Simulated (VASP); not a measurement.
Crystal: TlCl.

```
CELL_PARAMETERS angstrom
3.60575 0.00000 0.00000
0.00000 3.60575 0.00000
0.00000 0.00000 3.60575
ATOMIC_POSITIONS crystal
Tl 0.00000 0.00000 0.00000
Cl 0.50000 0.50000 0.50000
```

Base run:

```yaml
Program: VASP 6.6.1
Functional: PBEsol
Dispersion: D3(BJ)
Potentials_or_basis: VASP PAW PBE potentials, release 64 (Tl_d, Cl)
Cutoff: 500 eV
k_mesh: 8 × 8 × 8
Occupations: gaussian, width 0.05 eV
Spin: no spin polarisation
```

Its results: band gap on the k mesh 1.39 eV; pressure 3.5 GPa.

Task: The run is repeated on the same cell with these changes: functional from PBEsol to r2SCAN; cutoff from 500 eV to 550 eV. What comes out?

Result: Band gap on the k mesh 1.98 eV; pressure 7.4 GPa.

Caveats: the cell stands under pressure; the PAW data sets were made with another functional, which shifts forces and pressure a little; spin-orbit coupling is left out, which moves the levels of the heavy elements.

A k mesh can miss the band edges.

Wall-clock times with 2 atoms in the input: PBEsol+D3(BJ) single point, 13 s; r2SCAN+D3(BJ) single point, 57 s. They ran on one MPI rank of Intel Xeon Platinum 8488C (Sapphire Rapids). Launch command: `mpirun -np 1 vasp_std > vasp.out`. This isn't a like-for-like benchmark. The hosts were shared, so the times are rough.
